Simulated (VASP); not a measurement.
# CuO (C2/c) in VASP: relaxation of cell and atoms with LDA

Aim: the relaxation of cell and atoms of CuO with LDA.

All numbers are computed with VASP 6.6.1; they aren't measurements. Logs are shortened: lines on timing, memory, paths and dates and some standing lists are left out, and cuts for length are marked.

## 1. The cell of the first run

The typed cell holds 4 atoms: a = 2.852 Å, b = 2.852 Å, c = 5.047 Å, α = 90.06°, β = 90.06°, γ = 87.56°.

## 2. Relaxation of cell and atoms, LDA

File INCAR:

```
ALGO     = Normal         # electronic algorithm
EDIFF    = 1E-6           # SCF threshold, eV
EDIFFG   = -0.005         # ionic threshold
ENCUT    = 600            # plane-wave cutoff, eV
GGA      = CA             # functional
IBRION   = 2              # ionic algorithm
ISIF     = 3              # what is computed and relaxed
ISMEAR   = 0              # smearing method
LASPH    = True           # aspherical terms in the spheres
LCHARG   = False          # write CHGCAR
LREAL    = False          # projectors in reciprocal space
LWAVE    = False          # write WAVECAR
NELM     = 80             # most SCF steps
NSW      = 100            # ionic steps
PREC     = Accurate       # precision mode
SIGMA    = 0.1            # smearing width, eV
```

File KPOINTS:

```
k-points
0
Gamma
  14 14 8
```

File POSCAR:

```
CuO
1.0
    2.0526432162     -1.9729665023      0.1599873663
    2.0526432162      1.9729665023      0.1599873663
   -0.3995165479      0.0000000000      5.0310238381
Cu O
2 2
Direct
    0.0000000000      0.5000000000      0.0000000000
    0.5000000000      0.0000000000      0.5000000000
    0.5004357072      0.4995642928      0.2500000000
    0.4995642928      0.5004357072      0.7500000000
```

Potentials or basis: VASP PAW LDA potentials, release 64 (Cu, O).

Started as:

```sh
cat potpaw_LDA.64/Cu/POTCAR potpaw_LDA.64/O/POTCAR > POTCAR
mpirun -np 1 vasp_std > vasp.out
```

OUTCAR:

```text
EDIFF = 1E-6
   EDIFFG = -0.005
   ENCUT = 600
   GGA = CA
   IBRION = 2
   ISIF = 3
   ISMEAR = 0
   LASPH = True
   LREAL = False
   NELM = 80
   NSW = 100
   PREC = Accurate

 ion  position               nearest neighbor table
   1  0.000  0.500  0.000-   3 1.90   4 1.90   4 1.90   3 1.90
   2  0.500  0.000  0.500-   4 1.90   3 1.90   4 1.90   3 1.90
   3  0.500  0.500  0.250-   2 1.90   1 1.90   2 1.90   1 1.90
   4  0.500  0.500  0.750-   1 1.90   2 1.90   2 1.90   1 1.90

  LATTYP: Found a base centered monoclinic cell.
 ALAT       =     4.1177373060
 B/A-ratio  =     0.9582770127
 C/A-ratio  =     1.2256395819
 COS(beta)  =    -0.0014594296

  Lattice vectors:

 A1 = (   2.0526432162,  -1.9729665023,   0.1599873663)
 A2 = (   2.0526432162,   1.9729665023,   0.1599873663)
 A3 = (  -0.3995165479,   0.0000000000,   5.0310238381)

Analysis of symmetry for initial positions (statically):
=====================================================================
 Subroutine PRICEL returns:
 Original cell was already a primitive cell.

 Routine SETGRP: Setting up the symmetry group for a
 base centered monoclinic supercell.

 Subroutine GETGRP returns: Found  4 space group operations
 (whereof  2 operations were pure point group operations)
 out of a pool of  4 trial point group operations.

The static configuration has the point symmetry S_2 .
 The point group associated with its full space group is C_2h.

Analysis of symmetry for dynamics (positions and initial velocities):
=====================================================================
 Subroutine PRICEL returns:
 Original cell was already a primitive cell.

 Routine SETGRP: Setting up the symmetry group for a
 base centered monoclinic supercell.

 Subroutine GETGRP returns: Found  4 space group operations
 (whereof  2 operations were pure point group operations)
 out of a pool of  4 trial point group operations.

The dynamic configuration has the point symmetry S_2 .
 The point group associated with its full space group is C_2h.

 Subroutine INISYM returns: Found  4 space group operations
 (whereof  2 operations are pure point group operations),
 and found     1 'primitive' translations

----------------------------------------------------------------------------------------

[... 115 lines left out ...]
     AMIX     =   0.40;   BMIX     =  1.00
     AMIX_MAG =   1.60;   BMIX_MAG =  1.00
  volume/ion in A,a.u.               =      10.25        69.17
  Fermi-wavevector in a.u.,A,eV,Ry     =   1.538041  2.906477 32.185554  2.365571
  Thomas-Fermi vector in A             =   2.644466
   LORBIT       =      0    0 simple, 1 ext, 2 COOP (PROOUT), +10 PAW based schemes
   GGA     = CA    functional components
   LHFCALC =     F    Hartree Fock is set to
   AEXX    =    0.0000 exact exchange contribution
   IVDW    =     0    specifies the selected vdW correction
   LEPSILON=     F    determine dielectric tensor
   LRPA    =     F    only Hartree local field effects (RPA)
 conjugate gradient relaxation of ions
 non-spin polarized calculation
 Gauss-broadening in eV      SIGMA  =   0.10
  energy-cutoff  :      600.00
  volume of cell :       41.00
 maximum number of plane-waves:      1384
   NGX = 11   NGY = 11   NGZ = 21

--------------------------------------- Ionic step        1  -------------------------------------------

 number of electron      33.9999975 magnetization

 Free energy of the ion-electron system (eV)
  ---------------------------------------------------
  ext. energy  EPLUGINS =         0.00000000
  ---------------------------------------------------
  free energy    TOTEN  =       -23.33263726 eV

  energy without entropy =      -23.31990172  energy(sigma->0) =      -23.32626949

------------------------ aborting loop because EDIFF is reached ----------------------------------------

  FORCE on cell =-STRESS in cart. coord.  units (eV):
  Direction    XX          YY          ZZ          XY          YZ          ZX
  --------------------------------------------------------------------------------------
  -------------------------------------------------------------------------------------
  Total        0.1276621      0.2524313      0.3152349      0.0000000      0.0000000     -0.0118752
  in kB        4.9885389      9.8640307     12.3181534      0.0000000      0.0000000     -0.4640369
  external PRESSURE =       9.0569077 kB  Pullay stress =       0.0000000 kB
[... 95 lines left out ...]
  FREE ENERGIE OF THE ION-ELECTRON SYSTEM (eV)
  ---------------------------------------------------
  free  energy   TOTEN  =       -23.3333059358 eV

  energy  without entropy=      -23.3205484678  energy(sigma->0) =      -23.32692720

[... ionic steps 4 to 12 ...]

--------------------------------------- Ionic step       13  -------------------------------------------

 number of electron      33.9999973 magnetization

------------------------ aborting loop because EDIFF is reached ----------------------------------------
[... 71 lines left out ...]
--------------------------------------- Ionic step       15  -------------------------------------------

 number of electron      33.9999973 magnetization

 Free energy of the ion-electron system (eV)
  ---------------------------------------------------
  ext. energy  EPLUGINS =         0.00000000
  ---------------------------------------------------
  free energy    TOTEN  =       -23.33485477 eV

  energy without entropy =      -23.32210823  energy(sigma->0) =      -23.32848150

 E-fermi :   5.5140     XC(G=0): -12.2506

 val. band max:        5.5066494764   @ k =   0.5000   0.0714   0.2500
 cond. band min:       5.5143457828   @ k =   0.3571   0.0000   0.1250
 fundamental gap:      0.0076963064
 Fermi energy:         5.5140151723

 k-point     1 :       0.0000    0.0000    0.0000
  band No.  band energies     occupation
      1     -14.6466      2.00000
      2     -13.1011      2.00000
      3      -3.3837      2.00000
      4      -0.4636      2.00000
      5      -0.4543      2.00000
      6       1.3253      2.00000
[... 565 lines left out ...]
     20      10.9796      0.00000
     21      14.5653      0.00000

 [... further k-points ...]

------------------------ aborting loop because EDIFF is reached ----------------------------------------

  FORCE on cell =-STRESS in cart. coord.  units (eV):
  Direction    XX          YY          ZZ          XY          YZ          ZX
  --------------------------------------------------------------------------------------
  -------------------------------------------------------------------------------------
  Total       -0.0094824     -0.0114656     -0.0079962      0.0000000      0.0000000      0.0036177
  in kB       -0.3684873     -0.4455546     -0.3107321      0.0000000      0.0000000      0.1405849
  external PRESSURE =      -0.3749247 kB  Pullay stress =       0.0000000 kB
[... 19 lines left out ...]
  FREE ENERGIE OF THE ION-ELECTRON SYSTEM (eV)
  ---------------------------------------------------
  free  energy   TOTEN  =       -23.3348547731 eV

  energy  without entropy=      -23.3221082302  energy(sigma->0) =      -23.32848150

 reached required accuracy - stopping structural energy minimisation
```

OSZICAR:

```text
N       E                     dE             d eps       ncg     rms          rms(c)
DAV:   1     0.320168911203E+03    0.32017E+03   -0.18417E+04 18682   0.289E+03
DAV:   2     0.191393074867E+02   -0.30103E+03   -0.28523E+03 18354   0.466E+02
DAV:   3    -0.274456172083E+02   -0.46585E+02   -0.44256E+02 24586   0.206E+02
[... 122 lines left out ...]
DAV:   1    -0.233351128652E+02   -0.31841E-03   -0.28580E-02 18318   0.156E+00    0.135E-01
DAV:   2    -0.233349717427E+02    0.14112E-03   -0.10833E-03 26602   0.510E-01    0.782E-02
DAV:   3    -0.233348599999E+02    0.11174E-03   -0.11945E-04 29923   0.299E-01    0.189E-02
DAV:   4    -0.233348551672E+02    0.48327E-05   -0.36546E-05 26303   0.193E-01    0.621E-03
DAV:   5    -0.233348547731E+02    0.39410E-06   -0.25798E-06 15544   0.503E-02
  15 F= -.23334855E+02 E0= -.23328482E+02  d E =-.146401E-04
```

CONTCAR:

```text
CuO
   1.00000000000000
     2.0087857225145571   -2.0235752128162372    0.1575312580846700
     2.0087857225145571    2.0235752128162372    0.1575312580846700
    -0.3977598076794963    0.0000000000000000    5.0401646524899997
  Cu              O
     2     2
Direct
     0.0000000000000000    0.5000000000000000    0.0000000000000000
     0.5000000000000000    0.0000000000000000    0.5000000000000000
     0.5001022930584139    0.4998977069415860    0.2500000000000000
     0.4998977069415860    0.5001022930584139    0.7500000000000000

  0.00000000E+00  0.00000000E+00  0.00000000E+00
  0.00000000E+00  0.00000000E+00  0.00000000E+00
  0.00000000E+00  0.00000000E+00  0.00000000E+00
  0.00000000E+00  0.00000000E+00  0.00000000E+00
```

Run time: 28 min. Hardware: 1 thread of AMD EPYC 9R45 (Zen 5), shared host; peak memory 0.44 GiB.

What came out:

```yaml
Free_energy: -23.3349 eV
Relaxed_volume: 10.31 Å³/atom
Relaxed_cell: a = 2.856 Å, b = 2.856 Å, c = 5.056 Å, α = 90.02°, β = 90.02°, γ = 90.24°
Space_group_after_relaxing_to_0.1_Å: P4_2/mmc (No. 131)
Energy_gained_by_relaxing: 0.6 meV/atom
Ionic_steps: 15
Pressure_after_relaxing: 0.0 GPa
Band_gap_on_the_k_mesh: zero (bands 17 and 18 overlap by 1.21 eV)
```

Step by step:
| step | energy change (eV) | largest force (eV/Å) | pressure (GPa) | volume (Å³) |
| --- | --- | --- | --- | --- |
| 1 | 0.0000 | 0.0000 | 0.91 | 41.00 |
| 2 | -0.0003 | 0.0009 | -0.70 | 41.35 |
| 3 | -0.0007 | 0.0005 | -0.05 | 41.21 |
| 4 | -0.0008 | 0.0008 | -0.08 | 41.21 |
| 5 | -0.0011 | 0.0017 | 0.04 | 41.22 |
| 6 | -0.0016 | 0.0034 | 0.05 | 41.23 |
| 7 | -0.0021 | 0.0068 | -0.05 | 41.26 |
| 8 | -0.0022 | 0.0082 | -0.05 | 41.26 |
| 9 | -0.0021 | 0.0107 | -0.15 | 41.27 |
| 10 | -0.0022 | 0.0083 | -0.17 | 41.26 |
| 11 | -0.0006 | 0.0259 | 1.52 | 40.90 |
| 12 | -0.0022 | 0.0060 | 0.07 | 41.22 |
| 13 | -0.0022 | 0.0053 | 0.02 | 41.23 |
| 14 | -0.0022 | 0.0148 | -0.05 | 41.23 |
| 15 | -0.0022 | 0.0000 | -0.04 | 41.23 |

Final structure:
```
CELL_PARAMETERS angstrom
2.00879 -2.02358 0.15753
2.00879 2.02358 0.15753
-0.39776 0.00000 5.04016
ATOMIC_POSITIONS crystal
Cu 0.00000 0.50000 0.00000
Cu 0.50000 0.00000 0.50000
O 0.50010 0.49990 0.25000
O 0.49990 0.50010 0.75000
```

Levels at points of the mesh, in eV from the Fermi level:
```csv
k point,band 14,band 15,band 16,band 17,band 18,band 19,band 20,band 21
"(0.00, 0.00, 0.00)",-2.62,-2.52,-2.12,0.70,0.71,1.63,6.13,7.53
"(0.50, 0.00, 0.00)",-2.09,-1.73,-1.64,0.23,0.46,3.39,6.07,6.78
"(0.50, 0.50, 0.00)",-2.56,-1.70,-1.29,-1.29,1.21,1.77,7.10,10.16
"(0.00, 0.00, 0.50)",-2.51,-1.69,-1.69,0.05,0.05,3.67,3.67,11.81
"(0.50, 0.00, 0.50)",-2.60,-2.21,-1.99,-0.12,0.71,4.14,6.06,8.36
"(0.50, 0.50, 0.50)",-2.13,-1.54,-1.54,-0.52,-0.52,3.76,3.76,11.10
```

Caveat: semilocal functionals often make such compounds metallic where correlation or magnetic order opens a gap, which also shifts bond lengths. With open d or f shells a metallic result of LDA can be an artefact of self-interaction; +U or a hybrid may open a gap.
